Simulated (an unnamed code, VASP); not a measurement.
# Two plane-wave programs on Ag

File INCAR:

```
ALGO = Fast ; EDIFF = 1E-6
ENCUT = 520 ; GGA = PE
ISIF = 2 ; ISMEAR = 0
LASPH = T ; LCHARG = F
LREAL = F ; LWAVE = F
NBANDS = 12 ; NELM = 80
PREC = Accurate ; SIGMA = 0.15
```

The input KPOINTS:

```
k-points
0
Gamma
  20 20 20
```

File POSCAR:

```
Ag
1.0
    0.0000000000      2.0431000000      2.0431000000
    2.0022380000      0.0000000000      2.0431000000
    2.0022380000      2.0431000000      0.0000000000
Ag
1
Direct
    0.0000000000      0.0000000000      0.0000000000
```

Input for the unnamed code:

```yaml
crystal:
  lattice:
    - [0.0, 2.0431, 2.0431]
    - [2.002238, 0.0, 2.0431]
    - [2.002238, 2.0431, 0.0]
  atoms:
    - { symbol: Ag, position: [0.0, 0.0, 0.0] }
basis:
  ecutwfc: 420
kpoints:
  mp_grid: { grid: [20, 20, 20] }
hamiltonian:
  xc: pbe
scf:
  occupations: { method: gaussian, width: 0.15 }
output:
  forces: true
  stress: true
  eigenvalues: true
```

Change from the starting cell: strain -0.0200 x Voigt [1, 0, 0, 0, 0, 0], atoms carried along.

Alike in both runs: task single point; functional PBE; k mesh 20 × 20 × 20; occupations gaussian, width 0.15 eV; no spin polarisation.

```csv
,VASP,unnamed code
version,VASP 6.6.1,unnamed code
potentials or method,"VASP PAW PBE potentials, release 64 (Ag)","scalar-relativistic, plane waves, PAW"
plane-wave cutoff (eV),520,420
valence electrons in the cell,11,19
```

The unnamed code gave:

- gap on the k mesh at the Fermi level (eV): none
- pressure (GPa): 7.2
- traceless stress, the component that is largest in VASP (GPa): 0.53

Which values does VASP return?

gap on the k mesh at the Fermi level (eV): none; pressure (GPa): 7.1; traceless stress, the component that is largest in VASP (GPa): 0.53.

A gap of «none» marks a metal or a gap that the smearing closes. The functional is the same, so the differences come from potentials, cutoffs and numerics. VASP's potentials hold 11 valence electrons a cell and the unnamed code's 19, so a difference there can come from the potentials and not from the codes.

Time and hardware:

|  | unnamed code | VASP |
| --- | --- | --- |
| wall time | 7.5 s | not given |
| run on | 1 thread | 1 core |
| processor | Arm Neoverse V1 | Intel Xeon 6975P-C (Granite Rapids) |
| launch command | `dft run input.yaml --threads 1 --pin off --max-ram 2560MiB --backend cpu --events-out ev --progress --plain --runs-dir out` | `mpirun -np 1 vasp_std > vasp.out` |

Each time is that of a single run on a shared host, so it is rough. A time includes anything else that the run computed. The unnamed code was a development build.
